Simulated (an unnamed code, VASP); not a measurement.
**One calculation of Mo, two programs**

Contents of POSCAR:

```
Mo
1.0
   -1.5752131668      1.6224695618      1.5752131668
    1.5752131668     -1.6224695618      1.5752131668
    1.5752131668      1.6224695618     -1.5752131668
Mo
1
Direct
    0.0000000000      0.0000000000      0.0000000000
```

File INCAR.step1:

```
SYSTEM = Mo
ALGO = Normal
EDIFF = 1E-4
ENCUT = 520
GGA = PE
ISMEAR = 0
LASPH = .True.
LCHARG = .False.
LREAL = .False.
LWAVE = .True.
NBANDS = 13
NELM = 60
PREC = Accurate
SIGMA = 0.15
```

Contents of INCAR.step2:

```
SYSTEM = Mo
ALGO = Normal
EDIFF = 1E-6
ENCUT = 520
ISIF = 2
ISMEAR = 0
ISTART = 1
LASPH = .True.
LCHARG = .False.
LMIXTAU = .True.
LREAL = .False.
LWAVE = .False.
METAGGA = R2SCAN
NBANDS = 13
NELM = 60
PREC = Accurate
SIGMA = 0.15
```

File KPOINTS:

```
k-points
0
Gamma
  26 26 26
  0 0 0
```

Input for the unnamed code:

```yaml
crystal:
  lattice:
    - [-1.5752131668, 1.6224695618, 1.5752131668]
    - [1.5752131668, -1.6224695618, 1.5752131668]
    - [1.5752131668, 1.6224695618, -1.5752131668]
  atoms:
    - { symbol: Mo, position: [0.0, 0.0, 0.0] }
basis:
  ecutwfc: 500
kpoints:
  mp_grid: { grid: [26, 26, 26] }
hamiltonian:
  xc: r2scan
scf:
  occupations: { method: gaussian, width: 0.15 }
output:
  forces: true
  stress: true
  eigenvalues: true
```

Change from the starting cell: strain +0.0300 x Voigt [0, 1, 0, 0, 0, 0], atoms carried along.

Alike in both runs: task single point; functional r2SCAN; k mesh 26 × 26 × 26; occupations gaussian, width 0.15 eV; no spin polarisation.

|  | VASP | unnamed code |
| --- | --- | --- |
| version | VASP 6.6.1 | unnamed code |
| potentials or method | VASP PAW PBE potentials, release 64 (Mo_sv) | scalar-relativistic, plane waves, PAW |
| plane-wave cutoff (eV) | 520 | 500 |
| valence electrons in the cell | 14 | 14 |

|  | VASP | unnamed code | unnamed code less VASP |
| --- | --- | --- | --- |
| gap on the k mesh at the Fermi level (eV) | none | none | - |
| pressure (GPa) | -6.4 | -7.4 | -1.00 |
| traceless stress, the component that is largest in VASP (GPa) | -6.11 | -6.11 | +0.004 |

VASP's potentials were made for PBE, not for r2SCAN. A gap of «none» marks a metal or a gap that the smearing closes.

Run times:

|  | unnamed code | VASP |
| --- | --- | --- |
| wall time | 56 s | not given |
| run on | 1 thread | 1 core |
| processor | Intel Xeon at 2.5 GHz (Skylake/Cascade Lake) | Intel Xeon Platinum 8488C (Sapphire Rapids) |
| launch command | `dft run input.yaml --threads 1 --pin off --max-ram 2560MiB --backend cpu --events-out ev --progress --plain --runs-dir out` | `mpirun -np 1 vasp_std > vasp.out` |

Each time is that of a single run on a shared host, so it is rough. A time includes anything else that the run computed. The unnamed code was a development build. These times show the scale of the cost.
